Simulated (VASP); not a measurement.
# Zn4Ge4AsP7 (a cell with a defect) in VASP: single point with PBE

Aim: the single point of Zn4Ge4AsP7 (a cell with a defect) with PBE.

Program: VASP 6.6.1. These are calculated values, not measurements. Logs are shortened: lines on timing, memory, paths and dates and some standing lists are left out, and cuts for length are marked.

**1. The cell of the first run**

The cell holds a defect, 16 atoms: a = 5.424 Å, b = 5.424 Å, c = 10.709 Å, α = 90.00°, β = 90.00°, γ = 90.00°.

**2. Single point, PBE, collinear spin**

INCAR

```
ALGO = Normal
EDIFF = 1E-6
ENCUT = 520
GGA = PE
ISIF = 2
ISMEAR = -1
ISPIN = 2
LASPH = T
LCHARG = F
LORBIT = 11
LREAL = Auto
LWAVE = F
MAGMOM = 0 0 0.22 0.22 0.22 0 0 0.22 0 0 0 0 0 0 0 0.22
NBANDS = 90
NELECT = 143.0
NELM = 150
PREC = Accurate
SIGMA = 0.05
```

KPOINTS

```
Automatic mesh
0
Gamma
  2 2 2
  0.5 0.5 0.5
```

POSCAR

```
Zn4Ge4AsP7
1.0
    5.4241330000     -0.0000440000     -0.0000150000
   -0.0000440000      5.4241330000     -0.0000150000
   -0.0000300000     -0.0000300000     10.7085280000
Zn Ge P As
4 4 7 1
Direct
    0.9921570000      0.0077410000      0.9987220000
    0.0049650000      0.5003470000      0.2456220000
    0.4911600000      0.0042420000      0.7521940000
    0.5119070000      0.4865180000      0.4979380000
    0.9874180000      0.0011110000      0.4975670000
    0.4921840000      0.9920700000      0.2512040000
    0.4905900000      0.4968500000      0.0050310000
    0.0031210000      0.4844190000      0.7469130000
    0.2401960000      0.2474240000      0.1204870000
    0.7619490000      0.7517780000      0.1267660000
    0.7517610000      0.2512130000      0.3702080000
    0.2379200000      0.7616900000      0.3729180000
    0.2548770000      0.7458580000      0.8718990000
    0.7558920000      0.7486560000      0.6223550000
    0.7576340000      0.2524760000      0.8751950000
    0.2526980000      0.2585750000      0.6283220000
```

Potentials or basis: VASP PAW PBE potentials, release 64 (Zn, Ge_d, P, As).

On the command line:

```console
$ cat potpaw_PBE.64/Zn/POTCAR potpaw_PBE.64/Ge_d/POTCAR potpaw_PBE.64/P/POTCAR potpaw_PBE.64/As/POTCAR > POTCAR
$ mpirun -np 1 vasp_std > vasp.out
```

OUTCAR:

```text
EDIFF = 1E-6
   ENCUT = 520
   GGA = PE
   ISIF = 2
   ISMEAR = -1
   ISPIN = 2
   LASPH = T
   LORBIT = 11
   LREAL = Auto
   NELECT = 143.0
   NELM = 150
   PREC = Accurate

 ion  position               nearest neighbor table
   1  0.992  0.008  0.999-  15 2.26   9 2.28  10 2.32  13 2.43
   2  0.005  0.500  0.246-  10 2.28   9 2.30  12 2.34  11 2.34
   3  0.491  0.004  0.752-  13 2.29  16 2.31  15 2.37  14 2.43
   4  0.512  0.487  0.498-  11 2.28  16 2.34  14 2.36  12 2.50
   5  0.987  0.001  0.498-  14 2.29  12 2.31  11 2.31  16 2.45
   6  0.492  0.992  0.251-  12 2.27  11 2.36  10 2.37   9 2.40
[... 8 lines left out ...]
  15  0.758  0.252  0.875-   1 2.26   8 2.29   3 2.37   7 2.41
  16  0.253  0.259  0.628-   8 2.22   3 2.31   4 2.34   5 2.45

  LATTYP: Found a base centered orthorhombic cell.
 ALAT       =     7.6708202274
 B/A-ratio  =     1.0000162239
 C/A-ratio  =     1.3960082081

  Lattice vectors:

 A1 = (   5.4241330000,  -0.0000440000,  -0.0000150000)
 A2 = (  -0.0000440000,   5.4241330000,  -0.0000150000)
 A3 = (  -0.0000300000,  -0.0000300000,  10.7085280000)

Analysis of symmetry for initial positions (statically):
=====================================================================
 Subroutine PRICEL returns:
 Original cell was already a primitive cell.

 Routine SETGRP: Setting up the symmetry group for a
 base centered orthorhombic supercell.

 Subroutine GETGRP returns: Found  1 space group operations
 (whereof  1 operations were pure point group operations)
 out of a pool of  8 trial point group operations.

The static configuration has the point symmetry C_1 .

Analysis of symmetry for dynamics (positions and initial velocities):
=====================================================================
 Subroutine PRICEL returns:
 Original cell was already a primitive cell.

 Routine SETGRP: Setting up the symmetry group for a
 base centered orthorhombic supercell.

 Subroutine GETGRP returns: Found  1 space group operations
 (whereof  1 operations were pure point group operations)
 out of a pool of  8 trial point group operations.

The dynamic configuration has the point symmetry C_1 .

Analysis of structural, dynamic, and magnetic symmetry:
=====================================================================
 Subroutine PRICEL returns:
 Original cell was already a primitive cell.

 Routine SETGRP: Setting up the symmetry group for a
 base centered orthorhombic supercell.

 Subroutine GETGRP returns: Found  1 space group operations
 (whereof  1 operations were pure point group operations)
 out of a pool of  8 trial point group operations.

The overall configuration has the point symmetry C_1 .

 Subroutine INISYM returns: Found  1 space group operations
 (whereof  1 operations are pure point group operations),
 and found     1 'primitive' translations

----------------------------------------------------------------------------------------

                                     Primitive cell

  volume of cell :     315.0579

  direct lattice vectors                    reciprocal lattice vectors
     5.424133000 -0.000044000 -0.000015000     0.184361261  0.000001496  0.000000516
    -0.000044000  5.424133000 -0.000015000     0.000001496  0.184361261  0.000000516
    -0.000030000 -0.000030000 10.708528000     0.000000258  0.000000258  0.093383516

  length of vectors
     5.424133000  5.424133000 10.708528000     0.184361261  0.184361261  0.093383516

  position of ions in fractional coordinates (direct lattice)
     0.992157000  0.007741000  0.998722000
     0.004965000  0.500347000  0.245622000
     0.491160000  0.004242000  0.752194000
     0.511907000  0.486518000  0.497938000
     0.987418000  0.001111000  0.497567000
     0.492184000  0.992070000  0.251204000
[... 8 lines left out ...]
     0.757634000  0.252476000  0.875195000
     0.252698000  0.258575000  0.628322000

  ion indices of the primitive-cell ions
   primitive index   ion index
                 1           1
                 2           2
[... 45 lines left out ...]
 -0.250000  0.250000  0.250000      2.000000
  0.250000 -0.250000  0.250000      2.000000
   k-points           NKPTS =      4   k-points in BZ     NKDIM =      4   number of bands    NBANDS=     90
   number of dos      NEDOS =    301   number of ions     NIONS =     16
   total plane-waves  NPLWV = 128000
   dimension x,y,z NGX =    40 NGY =   40 NGZ =   80
   dimension x,y,z NGXF=    80 NGYF=   80 NGZF=  160
   ions per type =               4   4   7   1
   NGX,Y,Z   is equivalent  to a cutoff of  12.26, 12.26, 12.42 a.u.
   NGXF,Y,Z  is equivalent  to a cutoff of  24.52, 24.52, 24.84 a.u.
 SYSTEM =  unknown system
   PREC   = accura    normal or accurate (medium, high low for compatibility)
   ISTART =      0    job   : 0-new  1-cont  2-samecut
   ICHARG =      2    charge: 1-file 2-atom 10-const
   ISPIN  =      2    spin polarized calculation?
   LNONCOLLINEAR =      F non collinear calculations
   LSORBIT =      F    spin-orbit coupling
   LASPH  =      T    aspherical Exc in radial PAW
   ENCUT  =  520.0 eV  38.22 Ry    6.18 a.u.  10.09 10.09 19.91*2*pi/ulx,y,z
   NELM   =    150;   NELMIN=  2; NELMDL= -5     # of ELM steps
   EDIFF  = 0.1E-05   stopping-criterion for ELM
   LREAL  =      T    real-space projection
   EDIFFG = 0.1E-04   stopping-criterion for IOM
   NSW    =      0    number of steps for IOM
   IBRION =     -1    ionic relax: 0-MD 1-quasi-New 2-CG
   NFREE  =      0    steps in history (QN), initial steepest desc. (CG)
   ISIF   =      2    stress and relaxation
   ISYM   =      2    0-nonsym 1-usesym 2-fastsym
   POTIM  = 0.5000    time-step for ionic-motion
   TEBEG  =    0.0;   TEEND  =   0.0 temperature during run
   PSTRESS=    0.0 pullay stress
   NELECT =     143.0000    total number of electrons
   NUPDOWN=      -1.0000    fix difference up-down
   EMIN   =  10.00;   EMAX   =-10.00  energy-range for DOS
   EFERMI =   0.00;   METHOD = LEGACY
   ISMEAR =    -1;   SIGMA  =   0.05  broadening in eV -4-tet -1-fermi 0-gaus
   EFERMI_NEDOS =   21; number of points for ismear=-14 and -15
   IALGO  =     38    algorithm
   IMIX   =      4    mixing-type and parameters
     AMIX     =   0.40;   BMIX     =  1.00
     AMIX_MAG =   1.60;   BMIX_MAG =  1.00
  volume/ion in A,a.u.               =      19.69       132.88
  Fermi-wavevector in a.u.,A,eV,Ry     =   1.258124  2.377509 21.536327  1.582875
  Thomas-Fermi vector in A             =   2.391749
   LORBIT       =     11    0 simple, 1 ext, 2 COOP (PROOUT), +10 PAW based schemes
   GGA     = PE    functional components
   LHFCALC =     F    Hartree Fock is set to
   AEXX    =    0.0000 exact exchange contribution
   IVDW    =     0    specifies the selected vdW correction
   LEPSILON=     F    determine dielectric tensor
   LRPA    =     F    only Hartree local field effects (RPA)
 spin polarized calculation
  energy-cutoff  :      520.00
  volume of cell :      315.06
 maximum number of plane-waves:      8493
   NGX = 21   NGY = 21   NGZ = 39

 number of electron     142.9999994 magnetization       0.0031673

 Free energy of the ion-electron system (eV)
  ---------------------------------------------------
  ext. energy  EPLUGINS =         0.00000000
  ---------------------------------------------------
  free energy    TOTEN  =       -71.23654229 eV

  energy without entropy =      -71.17035880  energy(sigma->0) =      -71.20345055

 E-fermi :   4.1224     XC(G=0):  -9.8906

 val. band max:        4.0999336469   @ k =  -0.2500   0.2500   0.2500
 cond. band min:       4.1290933445   @ k =  -0.2500  -0.2500   0.2500
 fundamental gap:      0.0291596976
 Fermi energy:         4.1224395973

 spin component 1

 k-point     1 :       0.2500    0.2500    0.2500
  band No.  band energies     occupation
      1     -20.4616      1.00000
      2     -20.4340      1.00000
      3     -20.4303      1.00000
      4     -20.4038      1.00000
      5     -20.4003      1.00000
      6     -20.3990      1.00000
[... 333 lines left out ...]
     82       8.3409      0.00000
     83       8.4175      0.00000
 Fermi energy:         4.1224395973

 spin component 2

 k-point     1 :       0.2500    0.2500    0.2500
  band No.  band energies     occupation
      1     -20.4616      1.00000
      2     -20.4339      1.00000
      3     -20.4303      1.00000
      4     -20.4037      1.00000
      5     -20.4002      1.00000
      6     -20.3990      1.00000
[... 333 lines left out ...]
     82       8.3411      0.00000
     83       8.4177      0.00000
 [bands above 83 left out]

------------------------ aborting loop because EDIFF is reached ----------------------------------------

  FORCE on cell =-STRESS in cart. coord.  units (eV):
  Direction    XX          YY          ZZ          XY          YZ          ZX
  --------------------------------------------------------------------------------------
  -------------------------------------------------------------------------------------
  Total        0.0499103      0.6804104      2.4809318     -0.1075356     -1.0716358     -2.7765099
  in kB        0.2538108      3.4601197     12.6163860     -0.5468554     -5.4496342    -14.1195020
  external PRESSURE =       5.4434388 kB  Pullay stress =       0.0000000 kB

 VOLUME and BASIS-vectors are now :
 -----------------------------------------------------------------------------
  energy-cutoff  :      520.00
  volume of cell :      315.06
      direct lattice vectors                 reciprocal lattice vectors
     5.424133000 -0.000044000 -0.000015000     0.184361261  0.000001496  0.000000516
    -0.000044000  5.424133000 -0.000015000     0.000001496  0.184361261  0.000000516
    -0.000030000 -0.000030000 10.708528000     0.000000258  0.000000258  0.093383516

 POSITION                                       TOTAL-FORCE (eV/Angst)
 -----------------------------------------------------------------------------------
      5.38156      0.04191     10.69483         0.312093     -0.657079     -0.216768
      0.02690      2.71394      2.63024         0.032318     -0.091924      0.366122
      2.66409      0.02296      8.05488         1.023415     -0.629485      0.317575
      2.77662      2.63890      5.33217        -0.075236      1.027105     -0.424703
      5.35587      0.00597      5.32820         0.277931      0.057177     -0.008006
      2.66962      5.38109      2.69000         0.428280      0.538956     -0.470791
[... 8 lines left out ...]
      4.10947      1.36940      9.37204        -0.987105      0.116338     -0.048936
      1.37064      1.40252      6.72840         0.535435     -1.247887     -1.593810
 -----------------------------------------------------------------------------------
    total drift:                                0.008828     -0.003598      0.005963

  FREE ENERGIE OF THE ION-ELECTRON SYSTEM (eV)
  ---------------------------------------------------
  free  energy   TOTEN  =       -71.2365422896 eV

  energy  without entropy=      -71.1703588030  energy(sigma->0) =      -71.20345055

 total charge

# of ion       s       p       d       tot
------------------------------------------
    1        0.594   0.592   9.740  10.927
    2        0.593   0.594   9.741  10.928
    3        0.591   0.569   9.741  10.901
    4        0.590   0.555   9.742  10.886
    5        1.101   1.236  10.082  12.418
    6        1.099   1.199  10.075  12.373
[... 8 lines left out ...]
   15        1.032   1.476   0.000   2.509
   16        1.216   1.636   0.050   2.902
--------------------------------------------------
tot         15.226  19.135  79.334 113.695

 magnetization (x)

# of ion       s       p       d       tot
------------------------------------------
    1       -0.000   0.000   0.000   0.000
    2       -0.000   0.000   0.000   0.000
    3       -0.000   0.000   0.000   0.000
    4       -0.000   0.000   0.000   0.000
    5       -0.000   0.000   0.000   0.000
    6       -0.000   0.000   0.000   0.000
[... 8 lines left out ...]
   15        0.000   0.000   0.000   0.000
   16        0.000   0.000   0.000   0.000
--------------------------------------------------
tot         -0.000   0.001   0.000   0.001
```

It took 6.7 min on 1 thread of Intel Xeon 8481C, shared host; peak memory 0.53 GiB.

What came out:

| Property | Result |
| --- | --- |
| Free energy | -71.2365 eV |
| Largest force | 2.823 eV/Å |
| Net moment | 0.00 μB per cell |
| Valence electrons inside the program's atomic spheres | Zn 10.93, 10.90, 10.89 (each value once); Ge 12.42, 12.37, 12.36, 12.46; P 2.52, 2.49, 2.51, 2.50 (each value once); As 2.90 |

Forces on the atoms (eV/Å):
```
Zn   0.312 -0.657 -0.217
Zn   0.032 -0.092  0.366
Zn   1.023 -0.629  0.318
Zn  -0.075  1.027 -0.425
Ge   0.278  0.057 -0.008
Ge   0.428  0.539 -0.471
Ge   0.867  0.448 -0.424
Ge  -1.194  2.162  1.368
P    0.678 -0.307  0.560
P   -1.180 -0.034 -0.329
P   -0.212 -0.228 -0.303
P    0.426 -0.820  0.414
P   -0.490 -0.220  0.337
P   -0.442 -0.115  0.456
P   -0.987  0.116 -0.049
As   0.535 -1.248 -1.594
```

Caveat: the k points lie up to 0.58 Å⁻¹ apart; the cell carries a net charge on a neutralising background, which shifts energy and pressure; the cell is charged against a uniform background, so pressure and absolute levels hang on convention.
